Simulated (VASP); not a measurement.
# NaYPb4 (F-43m) in VASP: single point with PBE

Aim: the single point of NaYPb4 with PBE.

Everything below comes from runs of VASP 6.6.1. Logs are shortened: lines on timing, memory, paths and dates and some standing lists are left out, and cuts for length are marked.

## 1. The cell of the first run

It takes space group F-43m (No. 216, cubic). Conventional cell: a = 8.641 Å, b = 8.641 Å, c = 8.641 Å, α = 90.00°, β = 90.00°, γ = 90.00°. Within 4.7 Å of Na (site symmetry -43m) lie 12 Pb at 3.58 Å and 4 Y at 3.74 Å. Within 4.7 Å of Y (site symmetry -43m) lie 12 Pb at 3.58 Å and 4 Na at 3.74 Å. Within 4.0 Å of Pb (site symmetry 3m) lie 6 Pb at 3.06 Å and 3 Na at 3.58 Å and 3 Y at 3.58 Å.

## 2. Single point, PBE

File INCAR:

```
  PREC = Accurate
  ENCUT = 500
  EDIFF = 1E-6
  ISMEAR = 0
  SIGMA = 0.1
  LREAL = False
  LASPH = True
  NELM = 120
  ALGO = Normal
  ISIF = 2
  LWAVE = False
  LCHARG = True
  GGA = PE
  LELF = True
  LVHAR = True
  NBANDS = 46
  GGA_COMPAT = False
```

File KPOINTS:

```
regular mesh
0
Gamma
  4 4 4
```

File POSCAR:

```
NaYPb4
1.0
    0.0000000000      4.3207123598      4.3207123598
    4.3207123598      0.0000000000      4.3207123598
    4.3207123598      4.3207123598      0.0000000000
Na Y Pb
1 1 4
Direct
    0.0000000000      0.0000000000      0.0000000000
    0.7500000000      0.7500000000      0.7500000000
    0.3750000000      0.8750000000      0.3750000000
    0.3750000000      0.3750000000      0.8750000000
    0.3750000000      0.3750000000      0.3750000000
    0.8750000000      0.3750000000      0.3750000000
```

Potentials or basis: VASP PAW PBE potentials, release 64 (Na_pv, Y_sv, Pb_d).

Started as:

```sh
cat potpaw_PBE.64/Na_pv/POTCAR potpaw_PBE.64/Y_sv/POTCAR potpaw_PBE.64/Pb_d/POTCAR > POTCAR
mpirun -np 1 vasp_std > vasp.out
```

OUTCAR:

```text
PREC = Accurate
   ENCUT = 500
   EDIFF = 1E-6
   ISMEAR = 0
   LREAL = False
   LASPH = True
   NELM = 120
   ISIF = 2
   GGA = PE

 ion  position               nearest neighbor table
   1  0.000  0.000  0.000-
   2  0.750  0.750  0.750-   3 3.58   6 3.58   4 3.58   4 3.58   3 3.58   5 3.58   6 3.58   5 3.58
                             5 3.58   3 3.58   4 3.58   6 3.58
   3  0.375  0.875  0.375-   5 3.06   4 3.06   4 3.06   5 3.06   6 3.06   6 3.06   2 3.58   2 3.58
                             2 3.58
   4  0.375  0.375  0.875-   5 3.06   3 3.06   5 3.06   6 3.06   3 3.06   6 3.06   2 3.58   2 3.58
                             2 3.58
   5  0.375  0.375  0.375-   3 3.06   4 3.06   6 3.06   4 3.06   3 3.06   6 3.06   2 3.58   2 3.58
                             2 3.58
   6  0.875  0.375  0.375-   5 3.06   4 3.06   3 3.06   3 3.06   4 3.06   5 3.06   2 3.58   2 3.58
                             2 3.58

  LATTYP: Found a face centered cubic cell.
 ALAT       =     8.6414247196

  Lattice vectors:

 A1 = (   0.0000000000,   4.3207123598,   4.3207123598)
 A2 = (   4.3207123598,   0.0000000000,   4.3207123598)
 A3 = (   4.3207123598,   4.3207123598,   0.0000000000)

Analysis of symmetry for initial positions (statically):
=====================================================================
 Subroutine PRICEL returns:
 Original cell was already a primitive cell.

 Routine SETGRP: Setting up the symmetry group for a
 face centered cubic supercell.

 Subroutine GETGRP returns: Found 24 space group operations
 (whereof 24 operations were pure point group operations)
 out of a pool of 48 trial point group operations.

The static configuration has the point symmetry T_d .

Analysis of symmetry for dynamics (positions and initial velocities):
=====================================================================
 Subroutine PRICEL returns:
 Original cell was already a primitive cell.

 Routine SETGRP: Setting up the symmetry group for a
 face centered cubic supercell.

 Subroutine GETGRP returns: Found 24 space group operations
 (whereof 24 operations were pure point group operations)
 out of a pool of 48 trial point group operations.

The dynamic configuration has the point symmetry T_d .

 Subroutine INISYM returns: Found 24 space group operations
 (whereof 24 operations are pure point group operations),
 and found     1 'primitive' translations

----------------------------------------------------------------------------------------

                                     Primitive cell

  volume of cell :     161.3229

  direct lattice vectors                    reciprocal lattice vectors
     0.000000000  4.320712360  4.320712360    -0.115721658  0.115721658  0.115721658
     4.320712360  0.000000000  4.320712360     0.115721658 -0.115721658  0.115721658
     4.320712360  4.320712360  0.000000000     0.115721658  0.115721658 -0.115721658

  length of vectors
     6.110410018  6.110410018  6.110410018     0.200435792  0.200435792  0.200435792

  position of ions in fractional coordinates (direct lattice)
     0.000000000  0.000000000  0.000000000
     0.750000000  0.750000000  0.750000000
     0.375000000  0.875000000  0.375000000
     0.375000000  0.375000000  0.875000000
     0.375000000  0.375000000  0.375000000
     0.875000000  0.375000000  0.375000000

  ion indices of the primitive-cell ions
   primitive index   ion index
                 1           1
                 2           2
                 3           3
                 4           4
                 5           5
                 6           6

----------------------------------------------------------------------------------------

 KPOINTS: regular mesh

Automatic generation of k-mesh.
 Grid dimensions read from file:
 generate k-points for:    4    4    4

 Generating k-lattice:

  Cartesian coordinates                     Fractional coordinates (reciprocal lattice)
    -0.028930415  0.028930415  0.028930415     0.250000000  0.000000000  0.000000000
     0.028930415 -0.028930415  0.028930415     0.000000000  0.250000000  0.000000000
     0.028930415  0.028930415 -0.028930415     0.000000000  0.000000000  0.250000000

  Length of vectors
     0.050108948  0.050108948  0.050108948

  Shift w.r.t. Gamma in fractional coordinates (k-lattice)
     0.000000000  0.000000000  0.000000000

 Subroutine IBZKPT returns following result:
 ===========================================

 Found      8 irreducible k-points:

 Following reciprocal coordinates:
            Coordinates               Weight
  0.000000  0.000000  0.000000      1.000000
  0.250000  0.000000  0.000000      8.000000
  0.500000  0.000000  0.000000      4.000000
  0.250000  0.250000  0.000000      6.000000
  0.500000  0.250000  0.000000     24.000000
 -0.250000  0.250000  0.000000     12.000000
  0.500000  0.500000  0.000000      3.000000
 -0.250000  0.500000  0.250000      6.000000
   k-points           NKPTS =      8   k-points in BZ     NKDIM =      8   number of bands    NBANDS=     46
   number of dos      NEDOS =    301   number of ions     NIONS =      6
   total plane-waves  NPLWV = 110592
   dimension x,y,z NGX =    48 NGY =   48 NGZ =   48
   dimension x,y,z NGXF=    96 NGYF=   96 NGZF=   96
   ions per type =               1   1   4
   NGX,Y,Z   is equivalent  to a cutoff of  13.06, 13.06, 13.06 a.u.
   NGXF,Y,Z  is equivalent  to a cutoff of  26.12, 26.12, 26.12 a.u.
 SYSTEM =  unknown system
   PREC   = accura    normal or accurate (medium, high low for compatibility)
   ISTART =      0    job   : 0-new  1-cont  2-samecut
   ICHARG =      2    charge: 1-file 2-atom 10-const
   ISPIN  =      1    spin polarized calculation?
   LNONCOLLINEAR =      F non collinear calculations
   LSORBIT =      F    spin-orbit coupling
   LASPH  =      T    aspherical Exc in radial PAW
   ENCUT  =  500.0 eV  36.75 Ry    6.06 a.u.  11.14 11.14 11.14*2*pi/ulx,y,z
   NELM   =    120;   NELMIN=  2; NELMDL= -5     # of ELM steps
   EDIFF  = 0.1E-05   stopping-criterion for ELM
   LREAL  =      F    real-space projection
   EDIFFG = 0.1E-04   stopping-criterion for IOM
   NSW    =      0    number of steps for IOM
   IBRION =     -1    ionic relax: 0-MD 1-quasi-New 2-CG
   NFREE  =      0    steps in history (QN), initial steepest desc. (CG)
   ISIF   =      2    stress and relaxation
   ISYM   =      2    0-nonsym 1-usesym 2-fastsym
   POTIM  = 0.5000    time-step for ionic-motion
   TEBEG  =    0.0;   TEEND  =   0.0 temperature during run
   PSTRESS=    0.0 pullay stress
   NELECT =      74.0000    total number of electrons
   NUPDOWN=      -1.0000    fix difference up-down
   EMIN   =  10.00;   EMAX   =-10.00  energy-range for DOS
   EFERMI =   0.00;   METHOD = LEGACY
   ISMEAR =     0;   SIGMA  =   0.10  broadening in eV -4-tet -1-fermi 0-gaus
   EFERMI_NEDOS =   21; number of points for ismear=-14 and -15
   IALGO  =     38    algorithm
   IMIX   =      4    mixing-type and parameters
     AMIX     =   0.40;   BMIX     =  1.00
     AMIX_MAG =   1.60;   BMIX_MAG =  1.00
  volume/ion in A,a.u.               =      26.89       181.44
  Fermi-wavevector in a.u.,A,eV,Ry     =   1.262564  2.385900 21.688608  1.594068
  Thomas-Fermi vector in A             =   2.395966
   LORBIT       =      0    0 simple, 1 ext, 2 COOP (PROOUT), +10 PAW based schemes
   GGA     = PE    functional components
   LHFCALC =     F    Hartree Fock is set to
   AEXX    =    0.0000 exact exchange contribution
   IVDW    =     0    specifies the selected vdW correction
   LEPSILON=     F    determine dielectric tensor
   LRPA    =     F    only Hartree local field effects (RPA)
 non-spin polarized calculation
 Gauss-broadening in eV      SIGMA  =   0.10
  energy-cutoff  :      500.00
  volume of cell :      161.32
 maximum number of plane-waves:      4128
 NGX is ok and might be reduce to    48

 number of electron      74.0000004 magnetization

 Free energy of the ion-electron system (eV)
  ---------------------------------------------------
  ext. energy  EPLUGINS =         0.00000000
  ---------------------------------------------------
  free energy    TOTEN  =       -21.04600049 eV

  energy without entropy =      -21.00266982  energy(sigma->0) =      -21.02433515

 E-fermi :   6.9541     XC(G=0): -10.0811

 val. band max:        6.9055741744   @ k =  -0.2500   0.5000   0.2500
 cond. band min:       6.9625144178   @ k =  -0.2500   0.5000   0.2500
 fundamental gap:      0.0569402434
 Fermi energy:         6.9540666421

 k-point     1 :       0.0000    0.0000    0.0000
  band No.  band energies     occupation
      1     -36.6527      2.00000
      2     -17.7544      2.00000
      3     -17.7544      2.00000
      4     -17.7544      2.00000
      5     -16.6295      2.00000
      6     -16.6295      2.00000
[... 38 lines left out ...]
     45      10.5709      0.00000
     46      10.5709      0.00000

 k-point     2 :       0.2500    0.0000    0.0000
  band No.  band energies     occupation
      1     -36.6526      2.00000
      2     -17.7545      2.00000
      3     -17.7544      2.00000
      4     -17.7544      2.00000
      5     -16.6304      2.00000
      6     -16.6293      2.00000
[... 38 lines left out ...]
     45      10.9519      0.00000
     46      10.9519      0.00000

 k-point     3 :       0.5000    0.0000    0.0000
  band No.  band energies     occupation
      1     -36.6526      2.00000
      2     -17.7545      2.00000
      3     -17.7545      2.00000
      4     -17.7545      2.00000
      5     -16.6313      2.00000
      6     -16.6292      2.00000
[... 234 lines left out ...]
     45       9.7125      0.00000
     46      11.5982      0.00000

 k-point     8 :      -0.2500    0.5000    0.2500
  band No.  band energies     occupation
      1     -36.6526      2.00000
      2     -17.7547      2.00000
      3     -17.7547      2.00000
      4     -17.7542      2.00000
      5     -16.6304      2.00000
      6     -16.6301      2.00000
[... 38 lines left out ...]
     45      10.9455      0.00000
     46      11.0836      0.00000

------------------------ aborting loop because EDIFF is reached ----------------------------------------

  FORCE on cell =-STRESS in cart. coord.  units (eV):
  Direction    XX          YY          ZZ          XY          YZ          ZX
  --------------------------------------------------------------------------------------
  -------------------------------------------------------------------------------------
  Total       10.3984426     10.3984426     10.3984426      0.0000000     -0.0000000     -0.0000000
  in kB      103.2720547    103.2720547    103.2720547      0.0000000     -0.0000000     -0.0000000
  external PRESSURE =     103.2720547 kB  Pullay stress =       0.0000000 kB

 VOLUME and BASIS-vectors are now :
 -----------------------------------------------------------------------------
  energy-cutoff  :      500.00
  volume of cell :      161.32
      direct lattice vectors                 reciprocal lattice vectors
     0.000000000  4.320712360  4.320712360    -0.115721658  0.115721658  0.115721658
     4.320712360  0.000000000  4.320712360     0.115721658 -0.115721658  0.115721658
     4.320712360  4.320712360  0.000000000     0.115721658  0.115721658 -0.115721658

 POSITION                                       TOTAL-FORCE (eV/Angst)
 -----------------------------------------------------------------------------------
      0.00000      0.00000      0.00000        -0.000000     -0.000000     -0.000000
      6.48107      6.48107      6.48107        -0.000000     -0.000000     -0.000000
      5.40089      3.24053      5.40089        -0.233622      0.233622     -0.233622
      5.40089      5.40089      3.24053        -0.233622     -0.233622      0.233622
      3.24053      3.24053      3.24053         0.233622      0.233622      0.233622
      3.24053      5.40089      5.40089         0.233622     -0.233622     -0.233622
 -----------------------------------------------------------------------------------
    total drift:                               -0.000000     -0.000000     -0.000000

  FREE ENERGIE OF THE ION-ELECTRON SYSTEM (eV)
  ---------------------------------------------------
  free  energy   TOTEN  =       -21.0460004860 eV

  energy  without entropy=      -21.0026698217  energy(sigma->0) =      -21.02433515
```

Wall time 92 s (1 thread of Intel Xeon 8481C, shared host); peak memory 0.35 GiB.

What came out:

* Free energy: -21.0460 eV
* Pressure: 10.3 GPa
* Band gap on the k mesh: zero (bands 37 and 38 overlap by 0.35 eV)

Caveat: the cell stands under pressure; spin-orbit coupling is left out, which moves the levels of the heavy elements.

The gap in the log of VASP goes by the Fermi energy; the results here count the filled bands.